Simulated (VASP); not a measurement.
# Bi (R-3m) in VASP: single point with r2SCAN

Aim: the single point of Bi with r2SCAN.

Everything below comes from runs of VASP 6.6.1. Logs are shortened: lines on timing, memory, paths and dates and some standing lists are left out, and cuts for length are marked.

### 1 The cell of the first run

Symmetry: R-3m, No. 166, trigonal system. Conventional cell: a = 4.535 Å, b = 4.535 Å, c = 12.350 Å, α = 90.00°, β = 90.00°, γ = 120.00°. Bi (site symmetry 3m) has 6 Bi at 3.07 to 3.63 Å within 4.0 Å.

### 2 Single point, r2SCAN

The input, POSCAR:

```
Bi
1.0
    2.2672584744      1.3090022905      4.1166686089
   -2.2672584744      1.3090022905      4.1166686089
    0.0000000000     -2.6180045810      4.1166686089
Bi
2
Direct
    0.2317091237      0.2317091237      0.2317091237
    0.7682908763      0.7682908763      0.7682908763
```

The input, INCAR.step1:

```
SYSTEM = Bi
PREC = Accurate
ENCUT = 520
ISMEAR = -1
SIGMA = 0.1
LREAL = .FALSE.
LASPH = .TRUE.
NELM = 80
NBANDS = 22
GGA = PE
ALGO = Normal
EDIFF = 1E-4
LWAVE = .TRUE.
LCHARG = .FALSE.
```

The input, INCAR.step2:

```
SYSTEM = Bi
PREC = Accurate
ENCUT = 520
EDIFF = 1E-7
ISMEAR = -1
SIGMA = 0.1
LREAL = .FALSE.
LASPH = .TRUE.
NELM = 80
ALGO = Normal
ISIF = 2
LWAVE = .FALSE.
LCHARG = .FALSE.
METAGGA = R2SCAN
LMIXTAU = .TRUE.
NBANDS = 22
ISTART = 1
```

The input, KPOINTS:

```
Automatic mesh
0
G
  14 14 14
  0 0 0
```

Potentials or basis: VASP PAW PBE potentials, release 64 (Bi_d).

Command:

```
$ cat potpaw_PBE.64/Bi_d/POTCAR > POTCAR
$ cp INCAR.step1 INCAR
$ mpirun -np 1 vasp_std > vasp.out
$ cp INCAR.step2 INCAR
$ mpirun -np 1 vasp_std > vasp.out
```

OUTCAR:

```text
SYSTEM = Bi
   PREC = Accurate
   ENCUT = 520
   EDIFF = 1E-7
   ISMEAR = -1
   LREAL = .FALSE.
   LASPH = .TRUE.
   NELM = 80
   ISIF = 2
   METAGGA = R2SCAN
   ISTART = 1

 ion  position               nearest neighbor table
   1  0.232  0.232  0.232-   2 3.07   2 3.07   2 3.07   2 3.63   2 3.63   2 3.63
   2  0.768  0.768  0.768-   1 3.07   1 3.07   1 3.07   1 3.63   1 3.63   1 3.63

  LATTYP: Found a trigonal (rhomboedric) cell.
 ALAT       =     4.8786174703
 COS(alpha) =     0.5680449755

  Lattice vectors:

 A1 = (   2.2672584744,   1.3090022905,   4.1166686089)
 A2 = (  -2.2672584744,   1.3090022905,   4.1166686089)
 A3 = (   0.0000000000,  -2.6180045810,   4.1166686089)

Analysis of symmetry for initial positions (statically):
=====================================================================
 Subroutine PRICEL returns:
 Original cell was already a primitive cell.

 Routine SETGRP: Setting up the symmetry group for a
 trigonal (rhombohedral) supercell.

 Subroutine GETGRP returns: Found 12 space group operations
 (whereof 12 operations were pure point group operations)
 out of a pool of 12 trial point group operations.

The static configuration has the point symmetry D_3d.

Analysis of symmetry for dynamics (positions and initial velocities):
=====================================================================
 Subroutine PRICEL returns:
 Original cell was already a primitive cell.

 Routine SETGRP: Setting up the symmetry group for a
 trigonal (rhombohedral) supercell.

 Subroutine GETGRP returns: Found 12 space group operations
 (whereof 12 operations were pure point group operations)
 out of a pool of 12 trial point group operations.

The dynamic configuration has the point symmetry D_3d.

 Subroutine INISYM returns: Found 12 space group operations
 (whereof 12 operations are pure point group operations),
 and found     1 'primitive' translations

----------------------------------------------------------------------------------------

                                     Primitive cell

  volume of cell :      73.3058

  direct lattice vectors                    reciprocal lattice vectors
     2.267258474  1.309002291  4.116668609     0.220530657  0.127323434  0.080971622
    -2.267258474  1.309002291  4.116668609    -0.220530657  0.127323434  0.080971622
     0.000000000 -2.618004581  4.116668609     0.000000000 -0.254646868  0.080971622

  length of vectors
     4.878617470  4.878617470  4.878617470     0.267210462  0.267210462  0.267210462

  position of ions in fractional coordinates (direct lattice)
     0.231709124  0.231709124  0.231709124
     0.768290876  0.768290876  0.768290876

  ion indices of the primitive-cell ions
   primitive index   ion index
                 1           1
                 2           2

----------------------------------------------------------------------------------------

 KPOINTS: Automatic mesh

Automatic generation of k-mesh.
 Grid dimensions read from file:
 generate k-points for:   14   14   14

 Generating k-lattice:

  Cartesian coordinates                     Fractional coordinates (reciprocal lattice)
     0.015752190  0.009094531  0.005783687     0.071428571  0.000000000  0.000000000
    -0.015752190  0.009094531  0.005783687     0.000000000  0.071428571  0.000000000
     0.000000000 -0.018189062  0.005783687     0.000000000  0.000000000  0.071428571

  Length of vectors
     0.019086462  0.019086462  0.019086462

  Shift w.r.t. Gamma in fractional coordinates (k-lattice)
     0.000000000  0.000000000  0.000000000

 Subroutine IBZKPT returns following result:
 ===========================================

 Found    288 irreducible k-points:

 Following reciprocal coordinates:
            Coordinates               Weight
  0.000000  0.000000  0.000000      1.000000
  0.071429  0.000000  0.000000      6.000000
  0.142857  0.000000  0.000000      6.000000
  0.214286  0.000000  0.000000      6.000000
  0.285714  0.000000  0.000000      6.000000
  0.357143  0.000000  0.000000      6.000000
[... 16 lines left out ...]
  0.214286  0.142857  0.000000     12.000000
  0.285714  0.142857  0.000000     12.000000
 [... further k-points ...]
   k-points           NKPTS =    288   k-points in BZ     NKDIM =    288   number of bands    NBANDS=     22
   number of dos      NEDOS =    301   number of ions     NIONS =      2
   total plane-waves  NPLWV =  46656
   dimension x,y,z NGX =    36 NGY =   36 NGZ =   36
   dimension x,y,z NGXF=    72 NGYF=   72 NGZF=   72
   ions per type =               2
   NGX,Y,Z   is equivalent  to a cutoff of  12.27, 12.27, 12.27 a.u.
   NGXF,Y,Z  is equivalent  to a cutoff of  24.54, 24.54, 24.54 a.u.
 SYSTEM =  Bi
   PREC   = accura    normal or accurate (medium, high low for compatibility)
   ISTART =      1    job   : 0-new  1-cont  2-samecut
   ICHARG =      0    charge: 1-file 2-atom 10-const
   ISPIN  =      1    spin polarized calculation?
   LNONCOLLINEAR =      F non collinear calculations
   LSORBIT =      F    spin-orbit coupling
   LASPH  =      T    aspherical Exc in radial PAW
   ENCUT  =  520.0 eV  38.22 Ry    6.18 a.u.   9.07  9.07  9.07*2*pi/ulx,y,z
   NELM   =     80;   NELMIN=  2; NELMDL=  0     # of ELM steps
   EDIFF  = 0.1E-06   stopping-criterion for ELM
   LREAL  =      F    real-space projection
   EDIFFG = 0.1E-05   stopping-criterion for IOM
   NSW    =      0    number of steps for IOM
   IBRION =     -1    ionic relax: 0-MD 1-quasi-New 2-CG
   NFREE  =      0    steps in history (QN), initial steepest desc. (CG)
   ISIF   =      2    stress and relaxation
   ISYM   =      2    0-nonsym 1-usesym 2-fastsym
   POTIM  = 0.5000    time-step for ionic-motion
   TEBEG  =    0.0;   TEEND  =   0.0 temperature during run
   PSTRESS=    0.0 pullay stress
   NELECT =      30.0000    total number of electrons
   NUPDOWN=      -1.0000    fix difference up-down
   EMIN   =  10.00;   EMAX   =-10.00  energy-range for DOS
   EFERMI =   0.00;   METHOD = LEGACY
   ISMEAR =    -1;   SIGMA  =   0.10  broadening in eV -4-tet -1-fermi 0-gaus
   EFERMI_NEDOS =   21; number of points for ismear=-14 and -15
   IALGO  =     38    algorithm
   IMIX   =      4    mixing-type and parameters
     AMIX     =   0.40;   BMIX     =  1.00
     AMIX_MAG =   1.60;   BMIX_MAG =  1.00
  volume/ion in A,a.u.               =      36.65       247.35
  Fermi-wavevector in a.u.,A,eV,Ry     =   1.215446  2.296860 20.100013  1.477309
  Thomas-Fermi vector in A             =   2.350833
   LORBIT       =      0    0 simple, 1 ext, 2 COOP (PROOUT), +10 PAW based schemes
   METAGGA = R2SCAN    functional components
   LHFCALC =     F    Hartree Fock is set to
   AEXX    =    0.0000 exact exchange contribution
   IVDW    =     0    specifies the selected vdW correction
   LEPSILON=     F    determine dielectric tensor
   LRPA    =     F    only Hartree local field effects (RPA)
 non-spin polarized calculation
  energy-cutoff  :      520.00
  volume of cell :       73.31
 maximum number of plane-waves:      2005
   NGX = 19   NGY = 19   NGZ = 19

 number of electron      30.0000004 magnetization

 Free energy of the ion-electron system (eV)
  ---------------------------------------------------
  ext. energy  EPLUGINS =         0.00000000
  ---------------------------------------------------
  free energy    TOTEN  =      -117.00545482 eV

  energy without entropy =     -116.99740948  energy(sigma->0) =     -117.00143215

 E-fermi :   5.9422     XC(G=0):  -9.9739

 val. band max:        5.9055167421   @ k =   0.4286   0.0000   0.0000
 cond. band min:       6.0352114570   @ k =   0.5000   0.0714   0.0714
 fundamental gap:      0.1296947149
 Fermi energy:         5.9421879986

 k-point     1 :       0.0000    0.0000    0.0000
  band No.  band energies     occupation
      1     -17.7838      2.00000
      2     -17.7838      2.00000
      3     -17.6289      2.00000
      4     -17.6289      2.00000
      5     -17.6069      2.00000
      6     -17.4362      2.00000
[... 14 lines left out ...]
     21      12.2174      0.00000
     22      12.3293      0.00000

 k-point     2 :       0.0714    0.0000    0.0000
  band No.  band energies     occupation
      1     -17.7806      2.00000
      2     -17.7790      2.00000
      3     -17.6275      2.00000
      4     -17.6259      2.00000
      5     -17.6046      2.00000
      6     -17.4385      2.00000
[... 14 lines left out ...]
     21      12.2444      0.00000
     22      12.7848      0.00000

 k-point     3 :       0.1429    0.0000    0.0000
  band No.  band energies     occupation
      1     -17.7714      2.00000
      2     -17.7651      2.00000
      3     -17.6237      2.00000
      4     -17.6172      2.00000
      5     -17.5974      2.00000
      6     -17.4461      2.00000
[... 14 lines left out ...]
     21      12.4172      0.00000
     22      13.7559      0.00000

 k-point     4 :       0.2143    0.0000    0.0000
  band No.  band energies     occupation
      1     -17.7573      2.00000
      2     -17.7426      2.00000
      3     -17.6187      2.00000
      4     -17.6033      2.00000
      5     -17.5851      2.00000
      6     -17.4599      2.00000
[... 14 lines left out ...]
     21      12.8202      0.00000
     22      14.9784      0.00000

 k-point     5 :       0.2857    0.0000    0.0000
  band No.  band energies     occupation
      1     -17.7402      2.00000
      2     -17.7128      2.00000
      3     -17.6135      2.00000
      4     -17.5856      2.00000
      5     -17.5682      2.00000
      6     -17.4795      2.00000
[... 417 lines left out ...]
 k-point    22 :       0.1429    0.1429    0.0000
  band No.  band energies     occupation
      1     -17.7813      2.00000
      2     -17.7493      2.00000
      3     -17.6278      2.00000
      4     -17.6127      2.00000
      5     -17.5945      2.00000
      6     -17.4489      2.00000
[... 14 lines left out ...]
     21      12.9381      0.00000
     22      13.1065      0.00000

 k-point    23 :       0.2143    0.1429    0.0000
  band No.  band energies     occupation
      1     -17.7763      2.00000
      2     -17.7308      2.00000
      3     -17.6253      2.00000
      4     -17.6050      2.00000
      5     -17.5851      2.00000
      6     -17.4590      2.00000
[... 14 lines left out ...]
     21      13.2198      0.00000
     22      13.6932      0.00000

 k-point    24 :       0.2857    0.1429    0.0000
  band No.  band energies     occupation
      1     -17.7645      2.00000
      2     -17.7080      2.00000
      3     -17.6175      2.00000
      4     -17.5988      2.00000
      5     -17.5700      2.00000
      6     -17.4752      2.00000
[... 14 lines left out ...]
     21      13.7663      0.00000
     22      14.6475      0.00000

 [... further k-points ...]

------------------------ aborting loop because EDIFF is reached ----------------------------------------

  FORCE on cell =-STRESS in cart. coord.  units (eV):
  Direction    XX          YY          ZZ          XY          YZ          ZX
  --------------------------------------------------------------------------------------
  -------------------------------------------------------------------------------------
  Total       -0.0067274     -0.0067274      0.0324942      0.0000000      0.0000000      0.0000000
  in kB       -0.1470347     -0.1470347      0.7101960      0.0000000      0.0000000      0.0000000
  external PRESSURE =       0.1387088 kB  Pullay stress =       0.0000000 kB

 VOLUME and BASIS-vectors are now :
 -----------------------------------------------------------------------------
  energy-cutoff  :      520.00
  volume of cell :       73.31
      direct lattice vectors                 reciprocal lattice vectors
     2.267258474  1.309002291  4.116668609     0.220530657  0.127323434  0.080971622
    -2.267258474  1.309002291  4.116668609    -0.220530657  0.127323434  0.080971622
     0.000000000 -2.618004581  4.116668609     0.000000000 -0.254646868  0.080971622

 POSITION                                       TOTAL-FORCE (eV/Angst)
 -----------------------------------------------------------------------------------
      0.00000      0.00000      2.86161         0.000000     -0.000000      0.008171
      0.00000      0.00000      9.48840         0.000000      0.000000     -0.008171
 -----------------------------------------------------------------------------------
    total drift:                                0.000000      0.000000     -0.000000

  FREE ENERGIE OF THE ION-ELECTRON SYSTEM (eV)
  ---------------------------------------------------
  free  energy   TOTEN  =      -117.0054548164 eV

  energy  without entropy=     -116.9974094833  energy(sigma->0) =     -117.00143215
```

It took 16 min on 1 thread of Intel Xeon Platinum 8488C (Sapphire Rapids), shared host; peak memory 0.48 GiB.

What came out:

```yaml
Free_energy: -117.0055 eV
Pressure: 0.0 GPa
Largest_force: 0.008 eV/Å
Band_gap_on_the_k_mesh: zero (bands 15 and 16 overlap by 0.15 eV)
```

Forces on the atoms (eV/Å):
```
Bi   0.000  0.000  0.008
Bi   0.000  0.000 -0.008
```

Levels at points of the mesh, in eV from the Fermi level:
```
           k point  band 13  band 14  band 15  band 16  band 17  band 18
(0.00, 0.00, 0.00)    -1.85    -1.34    -1.34     2.22     2.81     2.81
(0.50, 0.00, 0.00)    -1.88    -1.57    -0.48    -0.20     0.54     1.22
(0.50, 0.50, 0.00)    -4.77    -3.23    -3.00     2.41     4.76     5.59
(0.50, 0.50, 0.50)    -0.88    -0.80    -0.80     0.85     0.85     0.88
```

Caveat: the PAW data sets were made with another functional, which shifts forces and pressure a little; spin-orbit coupling is left out, which moves the levels of the heavy elements.

The gap in the log of VASP goes by the Fermi energy; the results here count the filled bands.